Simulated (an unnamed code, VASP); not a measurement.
## BN in VASP and in the unnamed code

```
B N
1.0
     1.80260   -1.80260    0.00000
     1.80260    0.00000   -1.80260
     9.46366    6.15889    6.00867
B N
6 6
Direct
  0.19967 0.18058 0.22913
  0.63023 0.62502 0.06247
  0.76912 0.73613 0.39580
  0.90801 0.84724 0.72913
  0.33856 0.29169 0.56247
  0.47745 0.40280 0.89580
  0.41148 0.37502 0.43747
  0.84203 0.81947 0.27080
  0.98092 0.93058 0.60413
  0.11981 0.04169 0.93747
  0.55037 0.48613 0.77080
  0.27259 0.26391 0.10413
```

Alike in both runs: task single point; functional PBEsol; k mesh 10 × 10 × 2; occupations gaussian, width 0.05 eV; no spin polarisation.

```csv
,VASP,unnamed code
version,VASP 6.6.1,unnamed code
potentials or method,"VASP PAW PBE potentials, release 64 (B, N)","scalar-relativistic, plane waves, PAW"
plane-wave cutoff (eV),600,520
valence electrons in the cell,48,48
```

```tsv
	VASP	unnamed code	unnamed code less VASP
gap on the k mesh at the Fermi level (eV)	2.45	2.45	+0.001
least direct gap on the mesh (eV)	4.02	4.02	+0.003
pressure (GPa)	-0.1	-0.5	-0.45
traceless stress, the component that is largest in VASP (GPa)	7.00	7.04	+0.039
rms of the force components (eV/Å)	0.399	0.404	+0.0046
```

VASP's potentials were made for PBE, not for PBEsol, and the unnamed code warns of the same on its side. Atom by atom the forces differ by 0.006 eV/Å (rms over components). With one functional, cell and mesh, what is left measures potentials, basis and numerics.

Run times:

- unnamed code: 31 s of wall time on 2 threads of an Arm Neoverse N1, started by `dft run input.yaml --threads 2 --pin off --max-ram 4096MiB --backend cpu --events-out ev --progress --plain --runs-dir out`.

Each time is that of a single run on a host shared with other jobs, which can slow it. A run may also have computed things that aren't shown. The unnamed code was a development build. These times show the scale of the cost.
